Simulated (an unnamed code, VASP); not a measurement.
Si2W in VASP and in the unnamed code

INCAR

```
SYSTEM = Si2W
PREC = Accurate
ENCUT = 520
EDIFF = 1E-6
ISMEAR = 0
SIGMA = 0.03
LREAL = .False.
LASPH = .True.
NELM = 100
ALGO = Normal
ISIF = 2
LWAVE = .False.
LCHARG = .False.
GGA = CA
NBANDS = 43
```

KPOINTS

```
regular mesh
0
Gamma
  9 9 6
  0 0 0
```

Contents of POSCAR:

```
Si2W
1.0
    4.5927688295      0.0000000000      0.0000000000
   -2.2963844148      3.9774544801      0.0000000000
    0.0000000000      0.0000000000      6.4496252673
Si W
6 3
Direct
    0.8466874044      0.6933748088      0.5000000000
    0.1533125956      0.8466874044      0.8333333333
    0.6933748088      0.8466874044      0.1666666667
    0.1533125956      0.3066251912      0.5000000000
    0.8466874044      0.1533125956      0.8333333333
    0.3066251912      0.1533125956      0.1666666667
    0.0000000000      0.5000000000      0.1666666667
    0.5000000000      0.5000000000      0.8333333333
    0.5000000000      0.0000000000      0.5000000000
```

Input for the unnamed code:

```yaml
crystal:
  lattice:
    - [4.5927688295, 0.0, 0.0]
    - [-2.2963844148, 3.9774544801, 0.0]
    - [0.0, 0.0, 6.4496252673]
  atoms:
    - { symbol: Si, position: [0.8466874044, 0.6933748088, 0.5] }
    - { symbol: Si, position: [0.1533125956, 0.8466874044, 0.8333333333] }
    - { symbol: Si, position: [0.6933748088, 0.8466874044, 0.1666666667] }
    - { symbol: Si, position: [0.1533125956, 0.3066251912, 0.5] }
    - { symbol: Si, position: [0.8466874044, 0.1533125956, 0.8333333333] }
    - { symbol: Si, position: [0.3066251912, 0.1533125956, 0.1666666667] }
    - { symbol: W, position: [0.0, 0.5, 0.1666666667] }
    - { symbol: W, position: [0.5, 0.5, 0.8333333333] }
    - { symbol: W, position: [0.5, 0.0, 0.5] }
basis:
  ecutwfc: 420
kpoints:
  mp_grid: { grid: [9, 9, 6] }
hamiltonian:
  xc: lda
  pseudopotentials: { kind: paw, paw: { folder: soft_1 } }
scf:
  occupations: { method: gaussian, width: 0.03 }
output:
  forces: true
  stress: true
  eigenvalues: true
```

Alike in both runs: task single point; functional LDA; k mesh 9 × 9 × 6; occupations gaussian, width 0.03 eV; no spin polarisation.

|  | VASP | unnamed code |
| --- | --- | --- |
| version | VASP 6.6.1 | unnamed code |
| potentials or method | VASP PAW LDA potentials, release 64 (Si, W_sv), cutoff 520 eV | scalar-relativistic, plane waves, PAW |
| valence electrons in the cell | 66 | 66 |

VASP gave:

| Property | Result |
| --- | --- |
| gap on the k mesh at the Fermi level (eV) | none |
| pressure (GPa) | 1.8 |
| traceless stress, the component that is largest in VASP (GPa) | 3.43 |
| rms of the force components (eV/Å) | 0.721 |

Question: Which values does the unnamed code return?

Answer: gap on the k mesh at the Fermi level (eV): none; pressure (GPa): 1.1; traceless stress, the component that is largest in VASP (GPa): 3.43; rms of the force components (eV/Å): 0.724.

LDA's correlation is that of Perdew and Zunger in VASP and of Perdew and Wang (1992) in the unnamed code. Atom by atom the forces differ by 0.003 eV/Å (rms over components). A gap of «none» marks a metal or a gap that the smearing closes.

Neither program's run includes spin-orbit coupling.

Cost of the runs:

|  | VASP | unnamed code |
| --- | --- | --- |
| wall time | not given | 9.9 s |
| run on | 1 core | 4 threads |
| processor | Intel Xeon 6975P-C | Arm Neoverse N1 |
| launch command | `mpirun -np 1 vasp_std > vasp.out` | `dft run input.yaml --threads 4 --pin off --max-ram 8192MiB --backend cpu --events-out ev --progress --plain --runs-dir out` |

Each run was timed once on a shared host, so it is rough. A run may also have computed things that aren't shown. The unnamed code was a development build. These times show the scale of the cost.
